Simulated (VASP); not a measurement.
Runs of VASP 6.6.1 on C. The structure is that of space group R-3m (No. 166), or close to it. The cells are those of the table. 

| cell | pressure (GPa) | largest force (eV/Å) |
| --- | --- | --- |
| a = 3.659 Å, angles 39.5°, 2 atoms | -3.6 | 0.88 |
| a = 3.573 Å, angles 40.2°, 2 atoms | 2.1 | 0.84 |
| a = 3.647 Å, angles 39.5°, 2 atoms | -1.0 | 0.87 |
| a = 3.683 Å, angles 39.5°, 2 atoms | -8.7 | 0.89 |
| a = 3.646 Å, angles 40.2°, 2 atoms | (b) | 0.87 |
| a = 3.623 Å, angles 39.5°, 2 atoms | 4.8 | 0.86 |
| a = 3.706 Å, angles 39.5°, 2 atoms | (a) | 0.89 |

Alike in all rows: task electric field gradients; level PBEsol; potentials or basis VASP PAW PBE potentials, release 64 (C); no spin polarisation; k mesh 17 × 17 × 17; cutoff (eV) 520; smearing fermi-dirac 0.03 eV.

**Question.** Fill in the values left out.

**Answer.** (a) -13.2; (b) -13.6.

Caveats: this functional lacks dispersion, which binds layers or chains, so the pressure and a relaxed spacing across them are unreliable; the PAW data sets were made with another functional, which shifts forces and pressure a little; the stress differs along the axes, from -6 to 1 GPa (at least some runs); the stress differs along the axes, from -13 to 1 GPa (at least some runs); the stress differs along the axes, from -21 to 1 GPa (at least some runs); the stress differs along the axes, from 1 to 7 GPa (at least some runs); the stress differs along the axes, from -20 to 0 GPa (at least some runs).

Run times: 7 timed runs behind this (inputs of 2 atoms) needed 98 s to 2.2 min of wall time each (median 1.7 min), on one MPI rank of Intel Xeon Platinum 8488C (Sapphire Rapids). Launch command: `mpirun -np 1 vasp_std > vasp.out`. The hosts were shared with other jobs, which can slow a run.
